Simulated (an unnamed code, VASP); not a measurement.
Two plane-wave programs on MoS2

Contents of INCAR:

```
ALGO = Normal
EDIFF = 1E-6
ENCUT = 520
GGA = PE
ISIF = 2
ISMEAR = 0
IVDW = 12
LASPH = T
LCHARG = T
LELF = T
LREAL = F
LVHAR = T
LWAVE = F
NBANDS = 35
NELM = 100
PREC = Accurate
SIGMA = 0.05
```

Contents of KPOINTS:

```
k-points
0
Gamma
  12 12 4
```

File POSCAR:

```
MoS2
1.0
    3.2438000000      0.0000000000      0.0000000000
   -1.6219000000      2.8092132048      0.0000000000
    0.0000000000      0.0000000000     11.6603000000
Mo S
2 4
Direct
    0.6666666667      0.3333333333      0.2501439769
    0.3333333333      0.6666666667      0.7498560231
    0.3333333333      0.6666666667      0.3795985159
    0.6666666667      0.3333333333      0.8793132861
    0.3333333333      0.6666666667      0.1206867139
    0.6666666667      0.3333333333      0.6204014841
```

Input for the unnamed code:

```yaml
crystal:
  lattice:
    - [3.2438, 0.0, 0.0]
    - [-1.6219, 2.8092132048, 0.0]
    - [0.0, 0.0, 11.6603]
  atoms:
    - { symbol: Mo, position: [0.6666666667, 0.3333333333, 0.2501439769] }
    - { symbol: Mo, position: [0.3333333333, 0.6666666667, 0.7498560231] }
    - { symbol: S, position: [0.3333333333, 0.6666666667, 0.3795985159] }
    - { symbol: S, position: [0.6666666667, 0.3333333333, 0.8793132861] }
    - { symbol: S, position: [0.3333333333, 0.6666666667, 0.1206867139] }
    - { symbol: S, position: [0.6666666667, 0.3333333333, 0.6204014841] }
basis:
  ecutwfc: 420
kpoints:
  mp_grid: { grid: [12, 12, 4] }
hamiltonian:
  xc: pbe
  pseudopotentials: { kind: paw, paw: { folder: soft_1 } }
  dispersion: d3bj
scf:
  occupations: { method: gaussian, width: 0.05 }
output:
  forces: true
  stress: true
  eigenvalues: true
  write_density: true
  write_potential: true
  elf: true
  volumetric_format: npy
```

Alike in both runs: task single point; functional PBE; dispersion D3(BJ); k mesh 12 × 12 × 4; occupations gaussian, width 0.05 eV; no spin polarisation.

|  | VASP | unnamed code |
| --- | --- | --- |
| version | VASP 6.6.1 | unnamed code |
| potentials or method | VASP PAW PBE potentials, release 64 (Mo_sv, S) | scalar-relativistic, plane waves, PAW |
| plane-wave cutoff (eV) | 520 | 420 |
| valence electrons in the cell | 52 | 52 |

```tsv
	VASP	unnamed code	unnamed code less VASP
gap on the k mesh at the Fermi level (eV)	0.28	0.26	-0.020
least direct gap on the mesh (eV)	1.35	1.35	-0.003
pressure (GPa)	-2.6	-2.4	+0.15
traceless stress, the component that is largest in VASP (GPa)	7.69	7.72	+0.029
rms of the force components (eV/Å)	0.194	0.201	+0.0068
```

Atom by atom the forces differ by 0.007 eV/Å (rms over components).

Cost of the runs:

- unnamed code: 4.7 s of wall time on 4 threads of an Arm Neoverse V1, started by `dft run input.yaml --threads 4 --pin off --max-ram 8192MiB --backend cpu --events-out ev --progress --plain --runs-dir out`.

Each time is that of a single run on a host shared with other jobs, which can slow it. A run may also have computed things that aren't shown. The unnamed code was a development build. These times show the scale of the cost.
